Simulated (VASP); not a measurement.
# ZnSe in VASP: further runs, part 2 of 2

VASP 6.6.1.

### Step 3. Single point, PBE+D3(BJ) (layers slid over each other)

INCAR

```
PREC = Accurate
ENCUT = 400
EDIFF = 1E-6
ISMEAR = 0
SIGMA = 0.05
LREAL = F
LASPH = T
NELM = 120
ALGO = Normal
ISIF = 2
LWAVE = F
LCHARG = F
LDIPOL = T
IDIPOL = 3
DIPOL = 0.5 0.5 0.357
GGA = PE
IVDW = 12
NBANDS = 26
GGA_COMPAT = F
NELMDL = -8
```

KPOINTS

```
Automatic mesh
0
Gamma
  9 9 1
```

POSCAR

```
ZnSe
1.0
    4.0653987105      0.0000000000      0.0000000000
   -2.0326993553      3.5207385598      0.0000000000
    0.0000000000      0.0000000000     18.0124956059
Zn Se
2 2
Direct
    0.3333333333      0.6666666667      0.2640526836
    1.0000000000      0.0000000000      0.4642607992
    0.6666666667      0.3333333333      0.2498265703
    0.6666666667      0.3333333333      0.4500346859
```

Potentials or basis: VASP PAW PBE potentials, release 64 (Zn, Se).

Run with:

```console
> cat potpaw_PBE.64/Zn/POTCAR potpaw_PBE.64/Se/POTCAR > POTCAR
> mpirun -np 1 vasp_std > vasp.out
```

OUTCAR:

```text
PREC = Accurate
   ENCUT = 400
   EDIFF = 1E-6
   ISMEAR = 0
   LREAL = F
   LASPH = T
   NELM = 120
   ISIF = 2
   GGA = PE
   IVDW = 12
   NELMDL = -8
 IVDW          = 12

 ion  position               nearest neighbor table
   1  0.333  0.667  0.264-   3 2.36   3 2.36   3 2.36
   2  0.000  0.000  0.464-   4 2.36   4 2.36   4 2.36
   3  0.667  0.333  0.250-   1 2.36   1 2.36   1 2.36
   4  0.667  0.333  0.450-   2 2.36   2 2.36   2 2.36

  LATTYP: Found a hexagonal cell.
 ALAT       =     4.0653987105
 C/A-ratio  =     4.4306836521

  Lattice vectors:

 A1 = (   4.0653987105,   0.0000000000,   0.0000000000)
 A2 = (  -2.0326993553,   3.5207385598,   0.0000000000)
 A3 = (   0.0000000000,   0.0000000000,  18.0124956059)

Analysis of symmetry for initial positions (statically):
=====================================================================
 Subroutine PRICEL returns:
 Original cell was already a primitive cell.

 Routine SETGRP: Setting up the symmetry group for a
 hexagonal supercell.

 Subroutine GETGRP returns: Found  6 space group operations
 (whereof  6 operations were pure point group operations)
 out of a pool of 24 trial point group operations.

The static configuration has the point symmetry C_3v.

Analysis of symmetry for dynamics (positions and initial velocities):
=====================================================================
 Subroutine PRICEL returns:
 Original cell was already a primitive cell.

 Routine SETGRP: Setting up the symmetry group for a
 hexagonal supercell.

 Subroutine GETGRP returns: Found  6 space group operations
 (whereof  6 operations were pure point group operations)
 out of a pool of 24 trial point group operations.

The dynamic configuration has the point symmetry C_3v.

 Subroutine INISYM returns: Found  6 space group operations
 (whereof  6 operations are pure point group operations),
 and found     1 'primitive' translations

----------------------------------------------------------------------------------------

                                     Primitive cell

  volume of cell :     257.8166

  direct lattice vectors                    reciprocal lattice vectors
     4.065398711  0.000000000  0.000000000     0.245978334  0.142015657  0.000000000
    -2.032699355  3.520738560  0.000000000     0.000000000  0.284031314  0.000000000
     0.000000000  0.000000000 18.012495606     0.000000000  0.000000000  0.055517016

  length of vectors
     4.065398711  4.065398711 18.012495606     0.284031314  0.284031314  0.055517016

  position of ions in fractional coordinates (direct lattice)
     0.333333333  0.666666667  0.264052684
     0.000000000  0.000000000  0.464260799
     0.666666667  0.333333333  0.249826570
     0.666666667  0.333333333  0.450034686

  ion indices of the primitive-cell ions
   primitive index   ion index
                 1           1
                 2           2
                 3           3
                 4           4

----------------------------------------------------------------------------------------

[... 30 lines left out ...]
  0.444444  0.000000  0.000000      6.000000
  0.111111  0.111111  0.000000      6.000000
  0.222222  0.111111  0.000000     12.000000
  0.333333  0.111111  0.000000     12.000000
  0.444444  0.111111  0.000000      6.000000
  0.222222  0.222222  0.000000      6.000000
  0.333333  0.222222  0.000000     12.000000
  0.333333  0.333333  0.000000      2.000000
   k-points           NKPTS =     12   k-points in BZ     NKDIM =     12   number of bands    NBANDS=     26
   number of dos      NEDOS =    301   number of ions     NIONS =      4
   total plane-waves  NPLWV =  94080
   dimension x,y,z NGX =    28 NGY =   28 NGZ =  120
   dimension x,y,z NGXF=    56 NGYF=   56 NGZF=  240
   ions per type =               2   2
   NGX,Y,Z   is equivalent  to a cutoff of  11.45, 11.45, 11.08 a.u.
   NGXF,Y,Z  is equivalent  to a cutoff of  22.90, 22.90, 22.15 a.u.
 SYSTEM =  unknown system
   PREC   = accura    normal or accurate (medium, high low for compatibility)
   ISTART =      0    job   : 0-new  1-cont  2-samecut
   ICHARG =      2    charge: 1-file 2-atom 10-const
   ISPIN  =      1    spin polarized calculation?
   LNONCOLLINEAR =      F non collinear calculations
   LSORBIT =      F    spin-orbit coupling
   LASPH  =      T    aspherical Exc in radial PAW
   ENCUT  =  400.0 eV  29.40 Ry    5.42 a.u.   6.63  6.63 29.37*2*pi/ulx,y,z
   NELM   =    120;   NELMIN=  2; NELMDL= -8     # of ELM steps
   EDIFF  = 0.1E-05   stopping-criterion for ELM
   LREAL  =      F    real-space projection
   EDIFFG = 0.1E-04   stopping-criterion for IOM
   NSW    =      0    number of steps for IOM
   IBRION =     -1    ionic relax: 0-MD 1-quasi-New 2-CG
   NFREE  =      0    steps in history (QN), initial steepest desc. (CG)
   ISIF   =      2    stress and relaxation
   ISYM   =      2    0-nonsym 1-usesym 2-fastsym
   POTIM  = 0.5000    time-step for ionic-motion
   TEBEG  =    0.0;   TEEND  =   0.0 temperature during run
   PSTRESS=    0.0 pullay stress
   NELECT =      36.0000    total number of electrons
   NUPDOWN=      -1.0000    fix difference up-down
   EMIN   =  10.00;   EMAX   =-10.00  energy-range for DOS
   EFERMI =   0.00;   METHOD = LEGACY
   ISMEAR =     0;   SIGMA  =   0.05  broadening in eV -4-tet -1-fermi 0-gaus
   EFERMI_NEDOS =   21; number of points for ismear=-14 and -15
   IALGO  =     38    algorithm
   IMIX   =      4    mixing-type and parameters
     AMIX     =   0.40;   BMIX     =  1.00
     AMIX_MAG =   1.60;   BMIX_MAG =  1.00
  volume/ion in A,a.u.               =      64.45       434.96
  Fermi-wavevector in a.u.,A,eV,Ry     =   0.849321  1.604985  9.814519  0.721347
  Thomas-Fermi vector in A             =   1.965124
   LORBIT       =      0    0 simple, 1 ext, 2 COOP (PROOUT), +10 PAW based schemes
   GGA     = PE    functional components
   LHFCALC =     F    Hartree Fock is set to
   AEXX    =    0.0000 exact exchange contribution
   IVDW    =    12    specifies the selected vdW correction
   LEPSILON=     F    determine dielectric tensor
   LRPA    =     F    only Hartree local field effects (RPA)
 non-spin polarized calculation
 Gauss-broadening in eV      SIGMA  =   0.05
  energy-cutoff  :      400.00
  volume of cell :      257.82
 maximum number of plane-waves:      4763
 NGX is ok and might be reduce to    28
   NGX = 13   NGY = 13   NGZ = 59

 number of electron      36.0000048 magnetization

 dipolmoment           0.000000      0.000000     -0.076465 electrons x Angstroem

 Free energy of the ion-electron system (eV)
  ---------------------------------------------------
  ext. energy  EPLUGINS =         0.00000000
  ---------------------------------------------------
  free energy    TOTEN  =       -10.88695020 eV

  energy without entropy =      -10.88695020  energy(sigma->0) =      -10.88695020

 E-fermi :  -2.5973     XC(G=0):  -4.0485

 val. band max:       -2.8302611397   @ k =   0.3333   0.3333   0.0000
 cond. band min:      -1.9690237278   @ k =   0.0000   0.0000   0.0000
 fundamental gap:      0.8612374118
 Fermi energy:        -2.5973340321

 k-point     1 :       0.0000    0.0000    0.0000
  band No.  band energies     occupation
      1     -15.9881      2.00000
      2     -15.4648      2.00000
      3     -10.0673      2.00000
      4     -10.0673      2.00000
      5      -9.6312      2.00000
      6      -9.6312      2.00000
[... 337 lines left out ...]
     25       4.6359      0.00000
     26       5.4407      0.00000

------------------------ aborting loop because EDIFF is reached ----------------------------------------

 vacuum level on the upper side and lower side of the slab       (xc-potential included)        -0.641         0.281

 Edisp (eV)   -0.80782

 E8    (eV) :    -0.3514

  FORCE on cell =-STRESS in cart. coord.  units (eV):
  Direction    XX          YY          ZZ          XY          YZ          ZX
  --------------------------------------------------------------------------------------
  -------------------------------------------------------------------------------------
  Total      -0.22739    -0.22739     1.28905     0.00000    -0.00000     0.00000
  in kB      -1.41311    -1.41311     8.01067     0.00000    -0.00000     0.00000
  external pressure =        1.73 kB  Pullay stress =        0.00 kB

 VOLUME and BASIS-vectors are now :
 -----------------------------------------------------------------------------
  energy-cutoff  :      400.00
  volume of cell :      257.82
      direct lattice vectors                 reciprocal lattice vectors
     4.065398711  0.000000000  0.000000000     0.245978334  0.142015657  0.000000000
    -2.032699355  3.520738560  0.000000000     0.000000000  0.284031314  0.000000000
     0.000000000  0.000000000 18.012495606     0.000000000  0.000000000  0.055517016

 POSITION                                       TOTAL-FORCE (eV/Angst)
 -----------------------------------------------------------------------------------
     -0.00000      2.34716      4.75625         0.000000     -0.000000     -0.022320
      0.00000      0.00000      8.36250        -0.000000      0.000000      0.087936
      2.03270      1.17358      4.50000        -0.000000      0.000000     -0.370089
      2.03270      1.17358      8.10625        -0.000000      0.000000      0.304473
 -----------------------------------------------------------------------------------
    total drift:                               -0.000009      0.000004      0.003311

  FREE ENERGIE OF THE ION-ELECTRON SYSTEM (eV)
  ---------------------------------------------------
  free  energy   TOTEN  =       -11.6947686627 eV

  energy  without entropy=      -11.6947686627  energy(sigma->0) =      -11.69476866

 vacuum level on the upper side and lower side of the slab         1.894         2.847
```

OSZICAR:

```text
N       E                     dE             d eps       ncg     rms          rms(c)
DAV:   1     0.201186678752E+03    0.20119E+03   -0.13076E+04   624   0.977E+02
DAV:   2     0.104485339085E+02   -0.19074E+03   -0.18595E+03   724   0.240E+02
DAV:   3    -0.112271478946E+02   -0.21676E+02   -0.21558E+02   736   0.854E+01
[... 16 lines left out ...]
DAV:  20    -0.108869425148E+02   -0.16491E-04   -0.13393E-06   540   0.107E-02    0.870E-04
DAV:  21    -0.108869476184E+02   -0.51036E-05   -0.43199E-07   536   0.462E-03    0.833E-04
DAV:  22    -0.108869488672E+02   -0.12488E-05   -0.11697E-07   532   0.265E-03    0.483E-04
DAV:  23    -0.108869498960E+02   -0.10288E-05   -0.68460E-08   518   0.320E-03    0.250E-04
DAV:  24    -0.108869502011E+02   -0.30511E-06   -0.16073E-08   542   0.905E-04
   1 F= -.11694769E+02 E0= -.11694769E+02  d E =-.261743E-12
```

stdout:

```text
POSCAR found type information on POSCAR ZnSe
 POSCAR found :  2 types and       4 ions
 scaLAPACK will be used
 LDA part: xc-table for (Slater+PW92), standard interpolation
 POSCAR, INCAR and KPOINTS ok, starting setup
 FFT: planning ... GRIDC
 FFT: planning ... GRID_SOFT
 FFT: planning ... GRID
 WAVECAR not read
 entering main loop
```

It took 70 s on 1 thread of Intel Xeon Platinum 8559C (Emerald Rapids), shared host; peak memory 0.32 GiB.

Results:

| Quantity | Value |
| --- | --- |
| Free energy | -11.6948 eV |
| Largest force | 0.370 eV/Å |
| Band gap on the k mesh | 0.86 eV (least direct gap 1.29 eV) |
| Dispersion energy per atom | -0.202 eV |

Forces on the atoms (eV/Å):
```
Zn   0.000  0.000 -0.022
Zn   0.000  0.000  0.088
Se   0.000  0.000 -0.370
Se   0.000  0.000  0.304
```

Levels at points of the mesh, in eV from the valence-band top:
```csv
k point,band 14,band 15,band 16,band 17,band 18,band 19,band 20,band 21,band 22,band 23
"(0.00, 0.00, 0.00)",-1.33,-0.93,-0.93,-0.43,-0.43,0.86,1.68,4.18,5.37,5.60
```

Caveat: the cell differs from its parent crystal (layers slid over each other).

### Step 4. Single point, PBE+D3(BJ) (layers slid over each other)

INCAR

```
SYSTEM = ZnSe
PREC = Accurate
ENCUT = 400
EDIFF = 1E-6
ISMEAR = 0
SIGMA = 0.05
LREAL = .FALSE.
LASPH = .TRUE.
NELM = 120
ALGO = Normal
ISIF = 2
LWAVE = .FALSE.
LCHARG = .FALSE.
LDIPOL = .TRUE.
IDIPOL = 3
DIPOL = 0.5 0.5 0.371
GGA = PE
IVDW = 12
NBANDS = 26
GGA_COMPAT = .FALSE.
NELMDL = -8
```

KPOINTS

```
Automatic mesh
0
G
  9 9 1
  0 0 0
```

POSCAR

```
ZnSe
1.0
    4.0653987105      0.0000000000      0.0000000000
   -2.0326993553      3.5207385598      0.0000000000
    0.0000000000      0.0000000000     18.0124956059
Zn Se
2 2
Direct
    0.3333333333      0.6666666667      0.2640526836
    1.0000000000      0.0000000000      0.4931296473
    0.6666666667      0.3333333333      0.2498265703
    0.6666666667      0.3333333333      0.4789035341
```

Potentials or basis: VASP PAW PBE potentials, release 64 (Zn, Se).

Run with:

```console
> cat potpaw_PBE.64/Zn/POTCAR potpaw_PBE.64/Se/POTCAR > POTCAR
> mpirun -np 1 vasp_std > vasp.out
```

OUTCAR:

```text
SYSTEM = ZnSe
   PREC = Accurate
   ENCUT = 400
   EDIFF = 1E-6
   ISMEAR = 0
   LREAL = .FALSE.
   LASPH = .TRUE.
   NELM = 120
   ISIF = 2
   GGA = PE
   IVDW = 12
   NELMDL = -8
 IVDW          = 12

 ion  position               nearest neighbor table
   1  0.333  0.667  0.264-   3 2.36   3 2.36   3 2.36
   2  0.000  0.000  0.493-   4 2.36   4 2.36   4 2.36
   3  0.667  0.333  0.250-   1 2.36   1 2.36   1 2.36
   4  0.667  0.333  0.479-   2 2.36   2 2.36   2 2.36

[... 542 lines left out ...]
  Direction    XX          YY          ZZ          XY          YZ          ZX
  --------------------------------------------------------------------------------------
  -------------------------------------------------------------------------------------
  Total      -0.15020    -0.15020    -0.10499     0.00000     0.00000     0.00000
  in kB      -0.93342    -0.93342    -0.65244     0.00000     0.00000     0.00000
  external pressure =       -0.84 kB  Pullay stress =        0.00 kB

 VOLUME and BASIS-vectors are now :
 -----------------------------------------------------------------------------
  energy-cutoff  :      400.00
  volume of cell :      257.82
      direct lattice vectors                 reciprocal lattice vectors
     4.065398711  0.000000000  0.000000000     0.245978334  0.142015657  0.000000000
    -2.032699355  3.520738560  0.000000000     0.000000000  0.284031314  0.000000000
     0.000000000  0.000000000 18.012495606     0.000000000  0.000000000  0.055517016

 POSITION                                       TOTAL-FORCE (eV/Angst)
 -----------------------------------------------------------------------------------
     -0.00000      2.34716      4.75625        -0.000000      0.000000      0.044959
      0.00000      0.00000      8.88250         0.000000     -0.000000     -0.001185
      2.03270      1.17358      4.50000         0.000000     -0.000000     -0.052821
      2.03270      1.17358      8.62625         0.000000     -0.000000      0.009046
 -----------------------------------------------------------------------------------
    total drift:                               -0.000009      0.000003      0.005050

  FREE ENERGIE OF THE ION-ELECTRON SYSTEM (eV)
  ---------------------------------------------------
  free  energy   TOTEN  =       -11.7749875566 eV

  energy  without entropy=      -11.7749875566  energy(sigma->0) =      -11.77498756

 vacuum level on the upper side and lower side of the slab         1.802         2.816
```

stdout:

```text
POSCAR found type information on POSCAR ZnSe
 POSCAR found :  2 types and       4 ions
 scaLAPACK will be used
 LDA part: xc-table for (Slater+PW92), standard interpolation
 POSCAR, INCAR and KPOINTS ok, starting setup
 FFT: planning ... GRIDC
 FFT: planning ... GRID_SOFT
 FFT: planning ... GRID
 WAVECAR not read
 entering main loop
```

Wall time 69 s (1 thread of Intel Xeon Platinum 8559C (Emerald Rapids), shared host); peak memory 0.31 GiB.

What came out:

* Free energy: -11.7750 eV
* Largest force: 0.053 eV/Å
* Band gap on the k mesh: 1.22 eV (least direct gap 1.33 eV)
* Dispersion energy per atom: -0.183 eV

Forces in eV/Å, atoms in the order of the input:
```
Zn   0.000  0.000  0.045
Zn   0.000  0.000 -0.001
Se   0.000  0.000 -0.053
Se   0.000  0.000  0.009
```

Levels at points of the mesh, in eV from the valence-band top:
| k point | band 14 | band 15 | band 16 | band 17 | band 18 | band 19 | band 20 | band 21 | band 22 | band 23 |
| --- | --- | --- | --- | --- | --- | --- | --- | --- | --- | --- |
| (0.00, 0.00, 0.00) | -1.36 | -0.62 | -0.62 | -0.11 | -0.11 | 1.22 | 1.88 | 4.41 | 5.58 | 6.00 |

Caveat: the cell differs from its parent crystal (layers slid over each other).

### Step 5. Single point, PBE+D3(BJ) (layers slid over each other)

INCAR

```
SYSTEM = ZnSe
  ALGO = Normal
  DIPOL = 0.5 0.5 0.390
  EDIFF = 1E-6
  ENCUT = 400
  GGA = PE
  GGA_COMPAT = .FALSE.
  IDIPOL = 3
  ISIF = 2
  ISMEAR = 0
  IVDW = 12
  LASPH = .TRUE.
  LCHARG = .TRUE.
  LDIPOL = .TRUE.
  LELF = .TRUE.
  LREAL = .FALSE.
  LVACPOTAV = .TRUE.
  LVHAR = .TRUE.
  LWAVE = .FALSE.
  NBANDS = 26
  NELM = 120
  NELMDL = -8
  PREC = Accurate
  SIGMA = 0.05
```

KPOINTS

```
k-points
0
G
  9 9 1
  0 0 0
```

POSCAR

```
ZnSe
1.0
    4.0653987105      0.0000000000      0.0000000000
   -2.0326993553      3.5207385598      0.0000000000
    0.0000000000      0.0000000000     18.0124956059
Zn Se
2 2
Direct
    0.3333333333      0.6666666667      0.2640526836
    1.0000000000      0.0000000000      0.5308812180
    0.6666666667      0.3333333333      0.2498265703
    0.6666666667      0.3333333333      0.5166551047
```

Run with:

```console
> cat potpaw_PBE.64/Zn/POTCAR potpaw_PBE.64/Se/POTCAR > POTCAR
> mpirun -np 1 vasp_std > vasp.out
```

It took 72 s on 1 thread of Intel Xeon Platinum 8559C (Emerald Rapids), shared host; peak memory 0.32 GiB.

Results (log left out):

```yaml
Free_energy: -11.7426 eV
Largest_force: 0.050 eV/Å
Band_gap_on_the_k_mesh: 1.34 eV
Dispersion_energy_per_atom: -0.164 eV
```

Forces on the atoms (eV/Å):
```
Zn   0.000  0.000  0.048
Zn   0.000  0.000 -0.016
Se   0.000  0.000  0.018
Se   0.000  0.000 -0.050
```

Levels at points of the mesh, in eV from the valence-band top:
```tsv
k point	band 14	band 15	band 16	band 17	band 18	band 19	band 20	band 21	band 22	band 23
(0.00, 0.00, 0.00)	-1.44	-0.53	-0.53	0.00	0.00	1.34	1.92	4.47	5.56	5.78
```

Caveat: the cell differs from its parent crystal (layers slid over each other).

### Step 6. Summary

```tsv
cell	gap on the mesh (eV)	largest force (eV/Å)
as given, atomic positions A	1.33	0.05
as given, atomic positions B	0.86	0.37
as given, atomic positions C	1.22	0.05
as given, atomic positions D	1.34	0.05
```

Alike in all rows: task single point; level PBE+D3(BJ); potentials or basis VASP PAW PBE potentials, release 64 (Zn, Se); no spin polarisation; k mesh 9 × 9 × 1; cutoff (eV) 400; smearing gaussian 0.05 eV.

Absolute energies hang on the potentials; compare differences alone.
